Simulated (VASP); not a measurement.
A run of VASP 6.6.1:

Contents of INCAR:

```
SYSTEM = LaS
ALGO     = Normal         ! electronic algorithm
EDIFF    = 1E-7           ! SCF threshold, eV
EDIFFG   = -0.005         ! ionic threshold
ENCUT    = 500            ! plane-wave cutoff, eV
GGA      = PS             ! functional
GGA_COMPAT= .False.      
IBRION   = 2              ! ionic algorithm
ISIF     = 3              ! what is computed and relaxed
ISMEAR   = 0              ! smearing method
LASPH    = .True.         ! aspherical terms in the spheres
LCHARG   = .False.        ! write CHGCAR
LMAXMIX  = 6              ! l up to which the mixer works
LREAL    = .False.        ! projectors in reciprocal space
LWAVE    = .False.        ! write WAVECAR
NELM     = 200            ! most SCF steps
NELMIN   = 4            
NSW      = 100            ! ionic steps
PREC     = Accurate       ! precision mode
SIGMA    = 0.05           ! smearing width, eV
```

KPOINTS

```
k-points
0
Gamma
  10 10 10
  0 0 0
```

Contents of POSCAR:

```
LaS
1.0
    0.0000000000      2.9307053300      2.9307053300
    2.9307053300      0.0000000000      2.9307053300
    2.9307053300      2.9307053300      0.0000000000
La S
1 1
Direct
    0.5000000000      0.5000000000      0.5000000000
    0.0000000000      0.0000000000      0.0000000000
```

Potentials or basis: VASP PAW PBE potentials, release 64 (La, S).

Launch:

```sh
$ cat potpaw_PBE.64/La/POTCAR potpaw_PBE.64/S/POTCAR > POTCAR
$ mpirun -np 1 vasp_std > vasp.out
```

Hardware: 1 thread of Intel Xeon 8481C, with other jobs on the host.

How long does it take, and how much memory?

It took 96 s on 1 thread of Intel Xeon 8481C (shared host), peak memory 0.2 GiB. Counts: scf iterations 41, k points 47, ion steps 3.
